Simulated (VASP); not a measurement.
Set up this calculation in VASP 6.6.1, as the native input.

```
Task                   : single point
Functional             : LDA
Potentials or basis    : VASP PAW LDA potentials, release 64 (Ac, Cu, O)
Cutoff                 : 520 eV
k mesh                 : 6 × 6 × 6
Occupations            : gaussian, width 0.05 eV
Spin                   : collinear spin
Starting moments       : [0.0, 2.0, 0.0, 0.0, 0.0] μB
Dipole correction      : no
Further INCAR settings : ALGO = Fast; EDIFF = 1e-06; NBANDS = 32
```

The structure of AcCuO3 lies in POSCAR:

```
AcCuO3
1.0
    4.0150216800      0.0000000000      0.0000000000
    0.0000000000      4.0150216800      0.0000000000
    0.0000000000      0.0000000000      4.0150216800
Ac Cu O
1 1 3
Direct
    0.0000000000      0.0000000000      0.0000000000
    0.5000000000      0.5000000000      0.5000000000
    0.5000000000      0.5000000000      0.0000000000
    0.5000000000      0.0000000000      0.5000000000
    0.0000000000      0.5000000000      0.5000000000
```

One way to write it, as run:

INCAR

```
SYSTEM = AcCuO3
ALGO = Fast
EDIFF = 1E-6
ENCUT = 520
GGA = CA
ISIF = 2
ISMEAR = 0
ISPIN = 2
LASPH = .TRUE.
LCHARG = .FALSE.
LMAXMIX = 6
LORBIT = 11
LREAL = .FALSE.
LWAVE = .FALSE.
MAGMOM = 0 2 0 0 0
NBANDS = 32
NELM = 150
PREC = Accurate
SIGMA = 0.05
```

KPOINTS

```
k-points
0
G
  6 6 6
  0 0 0
```

Potentials or basis: VASP PAW LDA potentials, release 64 (Ac, Cu, O).

Launch:

```console
$ cat potpaw_LDA.64/Ac/POTCAR potpaw_LDA.64/Cu/POTCAR potpaw_LDA.64/O/POTCAR > POTCAR
$ mpirun -np 1 vasp_std > vasp.out
```

Results of the run:

```yaml
Pressure: -18.5 GPa
Band_gap_on_the_k_mesh: zero (filled and empty bands overlap)
Net_moment: 0.00 μB per cell
Valence_electrons_inside_the_program's_atomic_spheres: Ac 8.18; Cu 9.86; O 4.91
```

Caveat: the cell stands under tension; spin-orbit coupling is left out, which moves the levels of the heavy elements; semilocal functionals often make such compounds metallic where correlation or magnetic order opens a gap, which also shifts bond lengths.

It took 3.6 min on 1 thread of AMD EPYC 7R43 64-Core Processor (Zen 3), with other jobs on the host, peak memory 0.19 GiB.
